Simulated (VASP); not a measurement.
The system is Pt.

```
Pt
1.0
     2.70829    0.00000    0.00000
    -1.35415    2.34545    0.00000
     0.00000    0.00000    4.67651
Pt
2
Direct
  0.66667 0.33333 0.75000
  0.33333 0.66667 0.25000
```

This isn't the form of Pt at room conditions, which is fcc.

Base run:

* Program: VASP 6.6.1
* Functional: LDA
* Potentials or basis: VASP PAW LDA potentials, release 64 (Pt_sv_GW)
* Cutoff: 570 eV
* k mesh: 21 × 21 × 10
* Occupations: gaussian, width 0.15 eV
* Spin: collinear spin
* Starting moments: [0.45, 0.45] μB
* Fixed moment: 0.9 μB

Its results: pressure 0.8 GPa; site moments Pt +0.48 μB.

**Question.** The run is repeated on the same cell with these changes: fixed moment from 0.9 μB to 0.2 μB; moments at the start from [0.45, 0.45] to [0.1, 0.1]. What comes out?

**Answer.** Pressure -0.2 GPa; site moments Pt +0.11 μB.

Caveats: the total moment is fixed, so each spin has its own Fermi level and the state may be an excited one.

Time and hardware: of two timed runs behind this (LDA single point; inputs of 2 atoms), the shorter needed 2.6 min of wall time and the longer 2.8 min, on one MPI rank of Intel Xeon 6975P-C (Granite Rapids). The hosts were shared with other jobs, which can slow a run.
